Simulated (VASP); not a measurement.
# CsCl (Fm-3m) in VASP: notebook, part 3 of 3

VASP 6.6.1. The steps go on from the part before.

### 5 Electric field gradients, LDA (42.81 Å³/atom)

This run uses another cell than the first one, of 42.81 Å³/atom.

File INCAR:

```
PREC     = Accurate       # precision mode
ENCUT    = 400            # plane-wave cutoff, eV
EDIFF    = 1E-8           # SCF threshold, eV
ISMEAR   = -1             # smearing method
SIGMA    = 0.02           # smearing width, eV
LREAL    = F              # projectors in reciprocal space
LASPH    = T              # aspherical terms in the spheres
NELM     = 120            # most SCF steps
ALGO     = Normal         # electronic algorithm
ISIF     = 2              # what is computed and relaxed
LWAVE    = F              # write WAVECAR
LCHARG   = F              # write CHGCAR
GGA      = CA             # functional
LEFG     = T            
NBANDS   = 15             # bands
GGA_COMPAT= F
```

File KPOINTS:

```
regular mesh
0
Gamma
  6 6 6
```

File POSCAR:

```
CsCl
1.0
    0.0000000000      3.4982607819      3.4982607819
    3.4982607819      0.0000000000      3.4982607819
    3.4982607819      3.4982607819      0.0000000000
Cs Cl
1 1
Direct
    0.0000000000      0.0000000000      0.0000000000
    0.5000000000      0.5000000000      0.5000000000
```

Potentials or basis: VASP PAW LDA potentials, release 64 (Cs_sv, Cl).

Run with:

```bash
$ cat potpaw_LDA.64/Cs_sv/POTCAR potpaw_LDA.64/Cl/POTCAR > POTCAR
$ mpirun -np 1 vasp_std > vasp.out
```

OUTCAR:

```text
PREC = Accurate
   ENCUT = 400
   EDIFF = 1E-8
   ISMEAR = -1
   LREAL = F
   LASPH = T
   NELM = 120
   ISIF = 2
   GGA = CA

 ion  position               nearest neighbor table
   1  0.000  0.000  0.000-
   2  0.500  0.500  0.500-

  LATTYP: Found a face centered cubic cell.
 ALAT       =     6.9965215638

  Lattice vectors:

 A1 = (   0.0000000000,   3.4982607819,   3.4982607819)
 A2 = (   3.4982607819,   0.0000000000,   3.4982607819)
 A3 = (   3.4982607819,   3.4982607819,   0.0000000000)

Analysis of symmetry for initial positions (statically):
=====================================================================
 Subroutine PRICEL returns:
 Original cell was already a primitive cell.

 Routine SETGRP: Setting up the symmetry group for a
 face centered cubic supercell.

 Subroutine GETGRP returns: Found 48 space group operations
 (whereof 48 operations were pure point group operations)
 out of a pool of 48 trial point group operations.

The static configuration has the point symmetry O_h .

Analysis of symmetry for dynamics (positions and initial velocities):
=====================================================================
 Subroutine PRICEL returns:
 Original cell was already a primitive cell.

 Routine SETGRP: Setting up the symmetry group for a
 face centered cubic supercell.

 Subroutine GETGRP returns: Found 48 space group operations
 (whereof 48 operations were pure point group operations)
 out of a pool of 48 trial point group operations.

[... 418 lines left out ...]
      2     -13.5436      2.00000
      3      -7.7241      2.00000
      4      -7.5878      2.00000
      5      -7.4068      2.00000
      6      -2.0641      2.00000
      7      -1.7639      2.00000
      8      -1.7591      2.00000
      9       4.1098      0.00000
     10       5.7233      0.00000
     11       5.9093      0.00000
     12       7.3873      0.00000
     13       7.7556      0.00000
     14       8.4430      0.00000
     15       9.2455      0.00000

------------------------ aborting loop because EDIFF is reached ----------------------------------------

  FORCE on cell =-STRESS in cart. coord.  units (eV):
  Direction    XX          YY          ZZ          XY          YZ          ZX
  --------------------------------------------------------------------------------------
  -------------------------------------------------------------------------------------
  Total       -0.8563870     -0.8563870     -0.8563870     -0.0000000      0.0000000      0.0000000
  in kB      -16.0248550    -16.0248550    -16.0248550     -0.0000000      0.0000000      0.0000000
  external PRESSURE =     -16.0248550 kB  Pullay stress =       0.0000000 kB

 VOLUME and BASIS-vectors are now :
 -----------------------------------------------------------------------------
  energy-cutoff  :      400.00
  volume of cell :       85.62
      direct lattice vectors                 reciprocal lattice vectors
     0.000000000  3.498260782  3.498260782    -0.142928167  0.142928167  0.142928167
     3.498260782  0.000000000  3.498260782     0.142928167 -0.142928167  0.142928167
     3.498260782  3.498260782  0.000000000     0.142928167  0.142928167 -0.142928167

 POSITION                                       TOTAL-FORCE (eV/Angst)
 -----------------------------------------------------------------------------------
      0.00000      0.00000      0.00000         0.000000     -0.000000      0.000000
      3.49826      3.49826      3.49826         0.000000      0.000000      0.000000
 -----------------------------------------------------------------------------------
    total drift:                                0.000000     -0.000000      0.000000

  FREE ENERGIE OF THE ION-ELECTRON SYSTEM (eV)
  ---------------------------------------------------
  free  energy   TOTEN  =        -7.2057720057 eV

  energy  without entropy=       -7.2057720057  energy(sigma->0) =       -7.20577201

 Electric field gradients (V/A^2)
---------------------------------------------------------------------
 ion       V_xx      V_yy      V_zz      V_xy      V_xz      V_yz
---------------------------------------------------------------------
   1       0.000     0.000    -0.000    -0.001    -0.001    -0.001
   2       0.000     0.000    -0.000     0.002     0.002     0.002
---------------------------------------------------------------------

 Electric field gradients after diagonalization (V/A^2)
 (convention: |V_zz| > |V_xx| > |V_yy|)
----------------------------------------------------------------------
 ion       V_xx      V_yy      V_zz     asymmetry (V_yy - V_xx)/ V_zz
----------------------------------------------------------------------
   1       0.001     0.001    -0.002       0.000
   2      -0.002    -0.002     0.004       0.000
----------------------------------------------------------------------

           NMR quadrupolar parameters

 Cq : quadrupolar parameter    Cq=e*Q*V_zz/h
 eta: asymmetry parameters     (V_yy - V_xx)/ V_zz
 Q  : nuclear electric quadrupole moment in mb (millibarn)
----------------------------------------------------------------------
 ion       Cq(MHz)       eta       Q (mb)
----------------------------------------------------------------------
   1      -0.000       0.000       1.000
   2       0.000       0.000       1.000
----------------------------------------------------------------------
```

It took 10 s on 1 thread of Intel Xeon Platinum 8259CL at 2.50GHz (Skylake/Cascade Lake), shared host; peak memory 0.15 GiB.

Results:

```
Free energy                             : -7.2058 eV
Pressure                                : -1.6 GPa
Band gap on the k mesh                  : 4.50 eV (least direct gap 4.52 eV)
Largest electric field gradient by atom : zero within the noise of the run
```

Levels at points of the mesh, in eV from the valence-band top:
| k point | band 6 | band 7 | band 8 | band 9 | band 10 | band 11 |
| --- | --- | --- | --- | --- | --- | --- |
| (0.00, 0.00, 0.00) | -0.02 | -0.02 | -0.02 | 4.50 | 6.79 | 6.79 |
| (0.50, 0.00, 0.00) | -0.71 | -0.39 | -0.39 | 6.66 | 7.42 | 8.54 |
| (0.50, 0.50, 0.00) | -0.01 | 0.00 | 0.00 | 5.19 | 7.07 | 8.78 |

Caveat: spin-orbit coupling is left out, which moves the levels of the heavy elements.
